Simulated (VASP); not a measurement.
# ZrMo3C (P6/mmm) in VASP: further runs

Runs on ZrMo3C. Level: PBE. Tasks: single point.

All numbers are computed with VASP 6.6.1; they aren't measurements. Logs are shortened: lines on timing, memory, paths and dates and some standing lists are left out, and cuts for length are marked.

## (1) The cell of the first run

The structure is hexagonal, space group P6/mmm (No. 191). The conventional cell has a = 4.923 Å, b = 4.923 Å, c = 4.365 Å, α = 90.00°, β = 90.00°, γ = 120.00°. Within 2.9 Å of Zr (site symmetry 6/mmm) lie 2 C at 2.18 Å. Within 3.3 Å of Mo (site symmetry mmm) lie 4 Mo at 2.46 Å and 2 C at 2.46 Å and 4 Zr at 3.29 Å. C (site symmetry 6/mmm) has 2 Zr at 2.18 Å and 6 Mo at 2.46 Å within 2.9 Å.

The cell was generated, and may not be a known phase.

## (2) Single point, PBE

INCAR

```
  PREC = Accurate
  ENCUT = 600
  EDIFF = 1E-6
  ISMEAR = 0
  SIGMA = 0.2
  LREAL = F
  LASPH = T
  NELM = 120
  ALGO = Normal
  ISIF = 2
  LWAVE = F
  LCHARG = F
  GGA = PE
  NBANDS = 37
  GGA_COMPAT = F
```

KPOINTS

```
regular mesh
0
Gamma
  4 4 4
```

POSCAR

```
ZrMo3C
1.0
    4.9231949331      0.0000000000      0.0000000000
   -2.4615974665      4.2636118798      0.0000000000
    0.0000000000      0.0000000000      4.3651888208
Zr Mo C
1 3 1
Direct
    0.0000000000      0.0000000000      0.5000000000
    0.5000000000      0.0000000000      0.0000000000
    0.0000000000      0.5000000000      0.0000000000
    0.5000000000      0.5000000000      0.0000000000
    0.0000000000      0.0000000000      0.0000000000
```

Potentials or basis: VASP PAW PBE potentials, release 64 (Zr_sv, Mo_sv, C).

Started as:

```bash
$ cat potpaw_PBE.64/Zr_sv/POTCAR potpaw_PBE.64/Mo_sv/POTCAR potpaw_PBE.64/C/POTCAR > POTCAR
$ mpirun -np 1 vasp_std > vasp.out
```

OUTCAR:

```text
PREC = Accurate
   ENCUT = 600
   EDIFF = 1E-6
   ISMEAR = 0
   LREAL = F
   LASPH = T
   NELM = 120
   ISIF = 2
   GGA = PE

 ion  position               nearest neighbor table
   1  0.000  0.000  0.500-   5 2.18   5 2.18   3 3.29   3 3.29   3 3.29   3 3.29   4 3.29   4 3.29
                             4 3.29   4 3.29   2 3.29   2 3.29   2 3.29   2 3.29
   2  0.500  0.000  0.000-   4 2.46   4 2.46   3 2.46   3 2.46   5 2.46   5 2.46   1 3.29   1 3.29
                             1 3.29   1 3.29
   3  0.000  0.500  0.000-   5 2.46   5 2.46   2 2.46   2 2.46   4 2.46   4 2.46   1 3.29   1 3.29
                             1 3.29   1 3.29
   4  0.500  0.500  0.000-   2 2.46   2 2.46   5 2.46   5 2.46   3 2.46   3 2.46   1 3.29   1 3.29
                             1 3.29   1 3.29
   5  0.000  0.000  0.000-   1 2.18   1 2.18   3 2.46   3 2.46   4 2.46   4 2.46   2 2.46   2 2.46

  LATTYP: Found a hexagonal cell.
 ALAT       =     4.9231949331
 C/A-ratio  =     0.8866577253

  Lattice vectors:

 A1 = (   4.9231949331,   0.0000000000,   0.0000000000)
 A2 = (  -2.4615974665,   4.2636118798,   0.0000000000)
 A3 = (   0.0000000000,   0.0000000000,   4.3651888208)

Analysis of symmetry for initial positions (statically):
=====================================================================
 Subroutine PRICEL returns:
 Original cell was already a primitive cell.

 Routine SETGRP: Setting up the symmetry group for a
 hexagonal supercell.

 Subroutine GETGRP returns: Found 24 space group operations
 (whereof 24 operations were pure point group operations)
 out of a pool of 24 trial point group operations.

The static configuration has the point symmetry D_6h.

Analysis of symmetry for dynamics (positions and initial velocities):
=====================================================================
 Subroutine PRICEL returns:
 Original cell was already a primitive cell.

 Routine SETGRP: Setting up the symmetry group for a
 hexagonal supercell.

 Subroutine GETGRP returns: Found 24 space group operations
 (whereof 24 operations were pure point group operations)
 out of a pool of 24 trial point group operations.

The dynamic configuration has the point symmetry D_6h.

 Subroutine INISYM returns: Found 24 space group operations
 (whereof 24 operations are pure point group operations),
 and found     1 'primitive' translations

----------------------------------------------------------------------------------------

                                     Primitive cell

  volume of cell :      91.6279

  direct lattice vectors                    reciprocal lattice vectors
     4.923194933  0.000000000  0.000000000     0.203120131  0.117271462  0.000000000
    -2.461597467  4.263611880  0.000000000     0.000000000  0.234542925  0.000000000
     0.000000000  0.000000000  4.365188821     0.000000000  0.000000000  0.229085165

  length of vectors
     4.923194933  4.923194933  4.365188821     0.234542925  0.234542925  0.229085165

  position of ions in fractional coordinates (direct lattice)
     0.000000000  0.000000000  0.500000000
     0.500000000  0.000000000  0.000000000
     0.000000000  0.500000000  0.000000000
     0.500000000  0.500000000  0.000000000
     0.000000000  0.000000000  0.000000000

  ion indices of the primitive-cell ions
   primitive index   ion index
                 1           1
                 2           2
                 3           3
                 4           4
                 5           5

----------------------------------------------------------------------------------------

 KPOINTS: regular mesh

Automatic generation of k-mesh.
 Grid dimensions read from file:
 generate k-points for:    4    4    4

 Generating k-lattice:

  Cartesian coordinates                     Fractional coordinates (reciprocal lattice)
     0.050780033  0.029317866  0.000000000     0.250000000  0.000000000  0.000000000
     0.000000000  0.058635731  0.000000000     0.000000000  0.250000000  0.000000000
     0.000000000  0.000000000  0.057271291     0.000000000  0.000000000  0.250000000

  Length of vectors
     0.058635731  0.058635731  0.057271291

  Shift w.r.t. Gamma in fractional coordinates (k-lattice)
     0.000000000  0.000000000  0.000000000

 Subroutine IBZKPT returns following result:
 ===========================================

 Found     12 irreducible k-points:

 Following reciprocal coordinates:
            Coordinates               Weight
  0.000000  0.000000  0.000000      1.000000
  0.250000  0.000000  0.000000      6.000000
  0.500000  0.000000  0.000000      3.000000
  0.250000  0.250000  0.000000      6.000000
  0.000000  0.000000  0.250000      2.000000
  0.250000  0.000000  0.250000     12.000000
  0.500000  0.000000  0.250000      6.000000
  0.250000  0.250000  0.250000     12.000000
  0.000000  0.000000  0.500000      1.000000
  0.250000  0.000000  0.500000      6.000000
  0.500000  0.000000  0.500000      3.000000
  0.250000  0.250000  0.500000      6.000000
   k-points           NKPTS =     12   k-points in BZ     NKDIM =     12   number of bands    NBANDS=     37
   number of dos      NEDOS =    301   number of ions     NIONS =      5
   total plane-waves  NPLWV =  57600
   dimension x,y,z NGX =    40 NGY =   40 NGZ =   36
   dimension x,y,z NGXF=    80 NGYF=   80 NGZF=   72
   ions per type =               1   3   1
   NGX,Y,Z   is equivalent  to a cutoff of  13.51, 13.51, 13.71 a.u.
   NGXF,Y,Z  is equivalent  to a cutoff of  27.01, 27.01, 27.42 a.u.
 SYSTEM =  unknown system
   PREC   = accura    normal or accurate (medium, high low for compatibility)
   ISTART =      0    job   : 0-new  1-cont  2-samecut
   ICHARG =      2    charge: 1-file 2-atom 10-const
   ISPIN  =      1    spin polarized calculation?
   LNONCOLLINEAR =      F non collinear calculations
   LSORBIT =      F    spin-orbit coupling
   LASPH  =      T    aspherical Exc in radial PAW
   ENCUT  =  600.0 eV  44.10 Ry    6.64 a.u.   9.83  9.83  8.72*2*pi/ulx,y,z
   NELM   =    120;   NELMIN=  2; NELMDL= -5     # of ELM steps
   EDIFF  = 0.1E-05   stopping-criterion for ELM
   LREAL  =      F    real-space projection
   EDIFFG = 0.1E-04   stopping-criterion for IOM
   NSW    =      0    number of steps for IOM
   IBRION =     -1    ionic relax: 0-MD 1-quasi-New 2-CG
   NFREE  =      0    steps in history (QN), initial steepest desc. (CG)
   ISIF   =      2    stress and relaxation
   ISYM   =      2    0-nonsym 1-usesym 2-fastsym
   POTIM  = 0.5000    time-step for ionic-motion
   TEBEG  =    0.0;   TEEND  =   0.0 temperature during run
   PSTRESS=    0.0 pullay stress
   NELECT =      58.0000    total number of electrons
   NUPDOWN=      -1.0000    fix difference up-down
   EMIN   =  10.00;   EMAX   =-10.00  energy-range for DOS
   EFERMI =   0.00;   METHOD = LEGACY
   ISMEAR =     0;   SIGMA  =   0.20  broadening in eV -4-tet -1-fermi 0-gaus
   EFERMI_NEDOS =   21; number of points for ismear=-14 and -15
   IALGO  =     38    algorithm
   IMIX   =      4    mixing-type and parameters
     AMIX     =   0.40;   BMIX     =  1.00
     AMIX_MAG =   1.60;   BMIX_MAG =  1.00
  volume/ion in A,a.u.               =      18.33       123.67
  Fermi-wavevector in a.u.,A,eV,Ry     =   1.405643  2.656279 26.882815  1.975831
  Thomas-Fermi vector in A             =   2.528083
   LORBIT       =      0    0 simple, 1 ext, 2 COOP (PROOUT), +10 PAW based schemes
   GGA     = PE    functional components
   LHFCALC =     F    Hartree Fock is set to
   AEXX    =    0.0000 exact exchange contribution
   IVDW    =     0    specifies the selected vdW correction
   LEPSILON=     F    determine dielectric tensor
   LRPA    =     F    only Hartree local field effects (RPA)
 non-spin polarized calculation
 Gauss-broadening in eV      SIGMA  =   0.20
  energy-cutoff  :      600.00
  volume of cell :       91.63
 maximum number of plane-waves:      3076
 NGX is ok and might be reduce to    40

 number of electron      58.0000004 magnetization

 Free energy of the ion-electron system (eV)
  ---------------------------------------------------
  ext. energy  EPLUGINS =         0.00000000
  ---------------------------------------------------
  free energy    TOTEN  =       -46.22381842 eV

  energy without entropy =      -46.09329843  energy(sigma->0) =      -46.15855843

 E-fermi :   8.3386     XC(G=0): -11.4423

 val. band max:        8.2971221665   @ k =   0.2500   0.2500   0.5000
 cond. band min:       8.3494042825   @ k =   0.5000   0.0000   0.2500
 fundamental gap:      0.0522821161
 Fermi energy:         8.3385984318

 k-point     1 :       0.0000    0.0000    0.0000
  band No.  band energies     occupation
      1     -52.5993      2.00000
      2     -52.0859      2.00000
      3     -52.0859      2.00000
      4     -40.4235      2.00000
      5     -28.1171      2.00000
      6     -27.1851      2.00000
[... 29 lines left out ...]
     36      12.5180      0.00000
     37      12.5296      0.00000

 k-point     2 :       0.2500    0.0000    0.0000
  band No.  band energies     occupation
      1     -52.5367      2.00000
      2     -52.1544      2.00000
      3     -52.0865      2.00000
      4     -40.4236      2.00000
      5     -27.8399      2.00000
      6     -27.1180      2.00000
[... 29 lines left out ...]
     36      11.1209      0.00000
     37      11.3918      0.00000

 k-point     3 :       0.5000    0.0000    0.0000
  band No.  band energies     occupation
      1     -52.4334      2.00000
      2     -52.2636      2.00000
      3     -52.0871      2.00000
      4     -40.4237      2.00000
      5     -27.5519      2.00000
      6     -26.6397      2.00000
[... 29 lines left out ...]
     36      10.4874      0.00000
     37      10.6879      0.00000
[... 281 lines left out ...]
 k-point    11 :       0.5000    0.0000    0.5000
  band No.  band energies     occupation
      1     -52.4332      2.00000
      2     -52.2634      2.00000
      3     -52.0870      2.00000
      4     -40.4230      2.00000
      5     -27.5523      2.00000
      6     -26.6426      2.00000
[... 29 lines left out ...]
     36      11.1672      0.00000
     37      11.3306      0.00000

 k-point    12 :       0.2500    0.2500    0.5000
  band No.  band energies     occupation
      1     -52.4335      2.00000
      2     -52.2628      2.00000
      3     -52.0873      2.00000
      4     -40.4230      2.00000
      5     -27.4180      2.00000
      6     -27.0541      2.00000
[... 29 lines left out ...]
     36      11.6149      0.00000
     37      11.7129      0.00000

------------------------ aborting loop because EDIFF is reached ----------------------------------------

  FORCE on cell =-STRESS in cart. coord.  units (eV):
  Direction    XX          YY          ZZ          XY          YZ          ZX
  --------------------------------------------------------------------------------------
  -------------------------------------------------------------------------------------
  Total        0.6805977      0.6805977      0.0190614      0.0000000      0.0000000      0.0000000
  in kB       11.9007228     11.9007228      0.3333023      0.0000000      0.0000000      0.0000000
  external PRESSURE =       8.0449160 kB  Pullay stress =       0.0000000 kB

 VOLUME and BASIS-vectors are now :
 -----------------------------------------------------------------------------
  energy-cutoff  :      600.00
  volume of cell :       91.63
      direct lattice vectors                 reciprocal lattice vectors
     4.923194933  0.000000000  0.000000000     0.203120131  0.117271462  0.000000000
    -2.461597467  4.263611880  0.000000000     0.000000000  0.234542925  0.000000000
     0.000000000  0.000000000  4.365188821     0.000000000  0.000000000  0.229085165

 POSITION                                       TOTAL-FORCE (eV/Angst)
 -----------------------------------------------------------------------------------
      0.00000      0.00000      2.18259        -0.000000      0.000000      0.000000
      2.46160      0.00000      0.00000        -0.000000      0.000000      0.000000
     -1.23080      2.13181      0.00000         0.000000      0.000000      0.000000
      1.23080      2.13181      0.00000         0.000000      0.000000      0.000000
      0.00000      0.00000      0.00000        -0.000000      0.000000      0.000000
 -----------------------------------------------------------------------------------
    total drift:                               -0.000000      0.000000     -0.000000

  FREE ENERGIE OF THE ION-ELECTRON SYSTEM (eV)
  ---------------------------------------------------
  free  energy   TOTEN  =       -46.2238184173 eV

  energy  without entropy=      -46.0932984330  energy(sigma->0) =      -46.15855843
```

It took 47 s on 1 thread of Intel Xeon 8481C, shared host; peak memory 0.25 GiB.

What came out:

```
Free energy            : -46.2238 eV
Pressure               : 0.8 GPa
Band gap on the k mesh : zero (bands 29 and 30 overlap by 1.06 eV)
```

Levels at points of the mesh, in eV from the Fermi level:
```
           k point  band 26  band 27  band 28  band 29  band 30  band 31  band 32  band 33
(0.00, 0.00, 0.00)    -1.96    -0.70    -0.54    -0.54     0.76     2.19     2.19     2.60
(0.50, 0.00, 0.00)    -1.01    -0.95    -0.60    -0.20     0.39     0.46     1.23     1.35
(0.00, 0.00, 0.50)    -2.18    -1.82    -0.64     0.90     0.90     1.81     1.81     2.48
(0.50, 0.00, 0.50)    -0.91    -0.50    -0.37    -0.35    -0.12     0.71     1.10     1.38
```

Caveat: the k points lie up to 0.37 Å⁻¹ apart, too coarse for converged energies and pressures of a metal.

[end of part 1 of 2]

The gap in the log of VASP goes by the Fermi energy; the results here count the filled bands.